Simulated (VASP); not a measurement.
# LaOs3 (P1) in VASP: single point with PBE

Aim: the single point of LaOs3 with PBE.

Everything below comes from runs of VASP 6.6.1. Logs are shortened: lines on timing, memory, paths and dates and some standing lists are left out, and cuts for length are marked.

## 1. The cell of the first run

The typed cell holds 4 atoms: a = 4.170 Å, b = 4.167 Å, c = 4.119 Å, α = 88.98°, β = 90.61°, γ = 89.41°.

## 2. Single point, PBE (atoms moved at random and the cell strained at random)

Input file INCAR:

```
SYSTEM = LaOs3
ALGO = Fast ; EDIFF = 1E-6
ENCUT = 520 ; GGA = PE
ISIF = 2 ; ISMEAR = 0
LASPH = .True. ; LCHARG = .False.
LREAL = .False. ; LWAVE = .False.
NBANDS = 26 ; NELM = 60
PREC = Accurate ; SIGMA = 0.05
```

Input file KPOINTS:

```
k-points
0
Gamma
  8 8 8
  0 0 0
```

Input file POSCAR:

```
LaOs3
1.0
    4.1700883426      0.0214965826     -0.0220075169
    0.0214965826      4.1671090405      0.0369457465
   -0.0220075169      0.0369457465      4.1185270686
La Os
1 3
Direct
   -0.0195195593     -0.0451308977      0.0111510248
    0.0186848142      0.5783338978      0.5114401575
    0.5515253184      0.4786991613     -0.0280756398
    0.4493094268     -0.0119021614      0.5054844575
```

Potentials or basis: VASP PAW PBE potentials, release 64 (La, Os).

Command:

```
$ cat potpaw_PBE.64/La/POTCAR potpaw_PBE.64/Os/POTCAR > POTCAR
$ mpirun -np 1 vasp_std > vasp.out
```

OUTCAR:

```text
SYSTEM = LaOs3
   EDIFF = 1E-6
   ENCUT = 520
   GGA = PE
   ISIF = 2
   ISMEAR = 0
   LASPH = .True.
   LREAL = .False.
   NELM = 60
   PREC = Accurate

 ion  position               nearest neighbor table
   1  0.980  0.955  0.011-   2 2.57   2 2.62   3 2.69   3 2.81   4 2.81   4 2.87   4 3.02   4 3.03
                             3 3.09   3 3.25   2 3.29   2 3.35
   2  0.019  0.578  0.511-   4 2.49   1 2.57   1 2.62   3 2.76   4 2.91   3 2.93   3 2.98   4 3.03
                             3 3.19   1 3.29   1 3.35
   3  0.552  0.479  0.972-   1 2.69   2 2.76   1 2.81   4 2.86   4 2.86   2 2.93   2 2.98   4 3.01
                             1 3.09   4 3.11   2 3.19   1 3.25
   4  0.449  0.988  0.505-   2 2.49   1 2.81   3 2.86   3 2.86   1 2.87   2 2.91   3 3.01   1 3.02
                             1 3.03   2 3.03   3 3.11

  LATTYP: Found a triclinic cell.
 ALAT       =     4.1187515747
 B/A-ratio  =     1.4351869469
 C/A-ratio  =     1.0124917088
 COS(alpha) =     0.0001301973
 COS(beta)  =     0.0105739036
 COS(gamma) =     0.7093272461

  Lattice vectors:

 A1 = (  -0.0220075169,   0.0369457465,   4.1185270686)
 A2 = (  -0.0005109343,   4.2040547870,   4.1554728151)
 A3 = (  -4.1700883426,  -0.0214965826,   0.0220075169)

Analysis of symmetry for initial positions (statically):
=====================================================================
 Subroutine PRICEL returns:
 Original cell was already a primitive cell.

 Routine SETGRP: Setting up the symmetry group for a
 triclinic supercell.

 Subroutine GETGRP returns: Found  1 space group operations
 (whereof  1 operations were pure point group operations)
 out of a pool of  2 trial point group operations.

The static configuration has the point symmetry C_1 .

Analysis of symmetry for dynamics (positions and initial velocities):
=====================================================================
 Subroutine PRICEL returns:
 Original cell was already a primitive cell.

 Routine SETGRP: Setting up the symmetry group for a
 triclinic supercell.

 Subroutine GETGRP returns: Found  1 space group operations
 (whereof  1 operations were pure point group operations)
 out of a pool of  2 trial point group operations.

The dynamic configuration has the point symmetry C_1 .

 Subroutine INISYM returns: Found  1 space group operations
 (whereof  1 operations are pure point group operations),
 and found     1 'primitive' translations

[... 99 lines left out ...]
   LREAL  =      F    real-space projection
   EDIFFG = 0.1E-04   stopping-criterion for IOM
   NSW    =      0    number of steps for IOM
   IBRION =     -1    ionic relax: 0-MD 1-quasi-New 2-CG
   NFREE  =      0    steps in history (QN), initial steepest desc. (CG)
   ISIF   =      2    stress and relaxation
   ISYM   =      2    0-nonsym 1-usesym 2-fastsym
   POTIM  = 0.5000    time-step for ionic-motion
   TEBEG  =    0.0;   TEEND  =   0.0 temperature during run
   PSTRESS=    0.0 pullay stress
   NELECT =      35.0000    total number of electrons
   NUPDOWN=      -1.0000    fix difference up-down
   EMIN   =  10.00;   EMAX   =-10.00  energy-range for DOS
   EFERMI =   0.00;   METHOD = LEGACY
   ISMEAR =     0;   SIGMA  =   0.05  broadening in eV -4-tet -1-fermi 0-gaus
   EFERMI_NEDOS =   21; number of points for ismear=-14 and -15
   IALGO  =     68    algorithm
   IMIX   =      4    mixing-type and parameters
     AMIX     =   0.40;   BMIX     =  1.00
     AMIX_MAG =   1.60;   BMIX_MAG =  1.00
  volume/ion in A,a.u.               =      17.89       120.73
  Fermi-wavevector in a.u.,A,eV,Ry     =   1.289861  2.437484 22.636587  1.663742
  Thomas-Fermi vector in A             =   2.421728
   LORBIT       =      0    0 simple, 1 ext, 2 COOP (PROOUT), +10 PAW based schemes
   GGA     = PE    functional components
   LHFCALC =     F    Hartree Fock is set to
   AEXX    =    0.0000 exact exchange contribution
   IVDW    =     0    specifies the selected vdW correction
   LEPSILON=     F    determine dielectric tensor
   LRPA    =     F    only Hartree local field effects (RPA)
 non-spin polarized calculation
 RMM-DIIS sequential band-by-band and
 Gauss-broadening in eV      SIGMA  =   0.05
  energy-cutoff  :      520.00
  volume of cell :       71.56
 maximum number of plane-waves:      1950
   NGX = 15   NGY = 15   NGZ = 15

 number of electron      35.0000001 magnetization

 Free energy of the ion-electron system (eV)
  ---------------------------------------------------
  ext. energy  EPLUGINS =         0.00000000
  ---------------------------------------------------
  free energy    TOTEN  =       -34.48577703 eV

  energy without entropy =      -34.47940026  energy(sigma->0) =      -34.48258864

 E-fermi :   8.7000     XC(G=0): -12.6328

 val. band max:        8.6995902726   @ k =  -0.1250   0.2500   0.2500
 cond. band min:       8.7023175179   @ k =   0.0000  -0.1250   0.3750
 fundamental gap:      0.0027272453
 Fermi energy:         8.6999501002

 k-point     1 :       0.0000    0.0000    0.0000
  band No.  band energies     occupation
      1     -21.8958      2.00000
      2      -6.2163      2.00000
      3      -6.1205      2.00000
      4      -5.9252      2.00000
      5       1.3434      2.00000
      6       3.2676      2.00000
[... 685 lines left out ...]
     25      13.5788      0.00000
     26      13.6444      0.00000

 [... further k-points ...]

------------------------ aborting loop because EDIFF is reached ----------------------------------------

  FORCE on cell =-STRESS in cart. coord.  units (eV):
  Direction    XX          YY          ZZ          XY          YZ          ZX
  --------------------------------------------------------------------------------------
  -------------------------------------------------------------------------------------
  Total        2.7738035      2.4043963      5.9530080      2.1277793     -0.1172849      0.2785350
  in kB       62.1044597     53.8335653    133.2856989     47.6402111     -2.6259663      6.2362984
  external PRESSURE =      83.0745746 kB  Pullay stress =       0.0000000 kB

 VOLUME and BASIS-vectors are now :
 -----------------------------------------------------------------------------
  energy-cutoff  :      520.00
  volume of cell :       71.56
      direct lattice vectors                 reciprocal lattice vectors
     4.170088343  0.021496583 -0.022007517     0.239816332 -0.001248585  0.001292669
     0.021496583  4.167109040  0.036945747    -0.001248585  0.240000110 -0.002159622
    -0.022007517  0.036945747  4.118527069     0.001292669 -0.002159622  0.242831532

 POSITION                                       TOTAL-FORCE (eV/Angst)
 -----------------------------------------------------------------------------------
      4.10897      4.00053      0.05963         0.204735      3.370483     -0.008995
      0.07909      2.42928      2.12734        -0.227457     -3.619133     -0.188742
      2.28881      2.04256      4.00844        -1.609795     -0.809932      0.075894
      1.88378      4.14585      2.10847         1.632517      1.058582      0.121843
 -----------------------------------------------------------------------------------
    total drift:                                0.000137     -0.000513      0.000960

  FREE ENERGIE OF THE ION-ELECTRON SYSTEM (eV)
  ---------------------------------------------------
  free  energy   TOTEN  =       -34.4857770256 eV

  energy  without entropy=      -34.4794002585  energy(sigma->0) =      -34.48258864
```

OSZICAR:

```text
N       E                     dE             d eps       ncg     rms          rms(c)
DAV:   1     0.253668955180E+03    0.25367E+03   -0.13961E+04 14602   0.192E+03
DAV:   2     0.135497752705E+02   -0.24012E+03   -0.21624E+03 14528   0.355E+02
DAV:   3    -0.324853649927E+02   -0.46035E+02   -0.41125E+02 17768   0.141E+02
[... 36 lines left out ...]
RMM:  40    -0.344857724064E+02   -0.14955E-05   -0.15859E-05 15863   0.200E-02    0.307E-02
RMM:  41    -0.344857738655E+02   -0.14590E-05   -0.16559E-05 15292   0.183E-02    0.306E-02
RMM:  42    -0.344857751005E+02   -0.12350E-05   -0.11864E-05 15070   0.176E-02    0.314E-02
RMM:  43    -0.344857762704E+02   -0.11699E-05   -0.12642E-05 14474   0.162E-02    0.313E-02
RMM:  44    -0.344857770256E+02   -0.75527E-06   -0.89437E-06 14038   0.157E-02
   1 F= -.34485777E+02 E0= -.34482589E+02  d E =-.637677E-02
```

stdout:

```text
POSCAR found type information on POSCAR LaOs
 POSCAR found :  2 types and       4 ions
 scaLAPACK will be used
 LDA part: xc-table for (Slater+PW92), standard interpolation
 POSCAR, INCAR and KPOINTS ok, starting setup
 FFT: planning ... GRIDC
 FFT: planning ... GRID_SOFT
 FFT: planning ... GRID
 WAVECAR not read
 entering main loop
WARNING in EDDRMM: call to ZHEGV failed, returncode =   8  4     13
WARNING in EDDRMM: call to ZHEGV failed, returncode =   6  3     19
WARNING in EDDRMM: call to ZHEGV failed, returncode =   8  4     20
WARNING in EDDRMM: call to ZHEGV failed, returncode =   8  4     17
WARNING in EDDRMM: call to ZHEGV failed, returncode =   8  4     16
WARNING in EDDRMM: call to ZHEGV failed, returncode =   6  3     15
WARNING in EDDRMM: call to ZHEGV failed, returncode =   6  3     14
WARNING in EDDRMM: call to ZHEGV failed, returncode =   8  4     15
WARNING in EDDRMM: call to ZHEGV failed, returncode =   8  4     12
```

Wall time 40 min (1 thread of Oxide Virtual Turin-like, shared host); peak memory 0.56 GiB.

What came out:

| Quantity | Value |
| --- | --- |
| Free energy | -34.4858 eV |
| Pressure | 8.3 GPa |
| Largest force | 3.631 eV/Å |
| Band gap on the k mesh | zero (an odd number of electrons rules out a gap without spin polarisation) |

Forces on the atoms (eV/Å):
```
La   0.205  3.370 -0.009
Os  -0.227 -3.619 -0.189
Os  -1.610 -0.810  0.076
Os   1.633  1.059  0.122
```

Caveat: the cell differs from its parent crystal (atoms moved at random and the cell strained at random); the stress differs along the axes, from 5 to 13 GPa; spin-orbit coupling is left out, which moves the levels of the heavy elements; forces of over 1 eV/Å act on the atoms, so gaps and moduli don't describe the material at rest.
